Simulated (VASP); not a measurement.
## Fe: single point with LDA

Crystal: Fe.

```
Fe
1.0
     2.40811    0.00000    0.00000
    -1.20406    2.08548    0.00000
     0.00000    0.00000    3.80573
Fe
2
Direct
  0.33333 0.66667 0.25000
  0.66667 0.33333 0.75000
```

This isn't the form of Fe at room conditions, which is bcc.

| Item | Value |
| --- | --- |
| Program | VASP 6.6.1 |
| Task | single point |
| Functional | LDA |
| Potentials or basis | VASP PAW LDA potentials, release 64 (Fe) |
| Cutoff | 520 eV |
| k mesh | 24 × 24 × 14 |
| Occupations | fermi-dirac, width 0.1 eV |
| Spin | no spin polarisation |

- Pressure: -0.3 GPa
- Band gap on the k mesh: zero (bands 8 and 9 overlap by 2.08 eV)

Levels at points of the mesh, in eV from the Fermi level:
```tsv
k point	band 6	band 7	band 8	band 9	band 10	band 11
(0.00, 0.00, 0.00)	-1.31	-1.31	-0.93	-0.93	0.65	0.79
(0.50, 0.00, 0.00)	-1.66	-1.17	0.90	1.16	1.20	2.94
(0.00, 0.00, 0.50)	-1.96	-1.96	-1.96	0.36	0.36	0.36
(0.50, 0.00, 0.50)	-0.71	0.14	0.14	1.06	1.06	2.70
```

Run time: 2.3 min on 1 thread of Intel Xeon 8259CL, with other jobs on the host, peak memory 0.22 GiB.

Caveat: the run has no spin polarisation. Spin polarisation is off, so any magnetic state and its effect on volume and gap are missing.
